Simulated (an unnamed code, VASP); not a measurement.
TaN: VASP beside the unnamed code

```
Ta N
1.0
     5.06452    0.00000    0.00000
     0.00000    5.06452    0.00000
     0.00000    0.00000    5.06452
Ta N
4 4
Direct
  0.75000 0.75000 0.75000
  0.75000 0.25000 0.25000
  0.25000 0.75000 0.25000
  0.25000 0.25000 0.75000
  0.00000 0.00000 0.50000
  0.00000 0.50000 0.00000
  0.50000 0.00000 0.00000
  0.50000 0.50000 0.00000
```

Change from the starting cell: ordered vacancies on the anion sites of fluorite (P-42m, No. 111).

Alike in both runs: task relaxation of cell and atoms; functional PBE; k mesh 4 × 4 × 4; occupations gaussian, width 0.1 eV; no spin polarisation.

|  | VASP | unnamed code |
| --- | --- | --- |
| version | VASP 6.6.1 | unnamed code |
| potentials or method | VASP PAW PBE potentials, release 64 (Ta_pv, N), cutoff 600 eV | scalar-relativistic, plane waves, PAW |
| valence electrons in the cell | 64 | 72 |

```csv
,VASP,unnamed code,unnamed code less VASP
"gap on the k mesh at the Fermi level, each at its own relaxed structure (eV)",none,none,-
relaxed volume (Å³/atom),13.80,13.85,+0.050
relaxed length of the cell vector where the two differ most in proportion (Å),4.439,4.450,+0.0101
```

A gap of «none» marks a metal or a gap that the smearing closes. VASP's potentials hold 64 valence electrons a cell and the unnamed code's 72, so a difference there can come from the potentials and not from the codes.

Neither program's run includes spin-orbit coupling. Noted on VASP's run: the volume moved by over 15 %.

Run times:

- unnamed code: 129 s of wall time on 1 thread of an Arm Neoverse N1, started by `dft run input.yaml --threads 1 --pin off --max-ram 2560MiB --backend cpu --events-out ev --progress --plain --runs-dir out`.

Each time is that of a single run on a shared host, so it is rough. The unnamed code's time covers its whole relaxation, of 7 steps. The unnamed code was a development build.
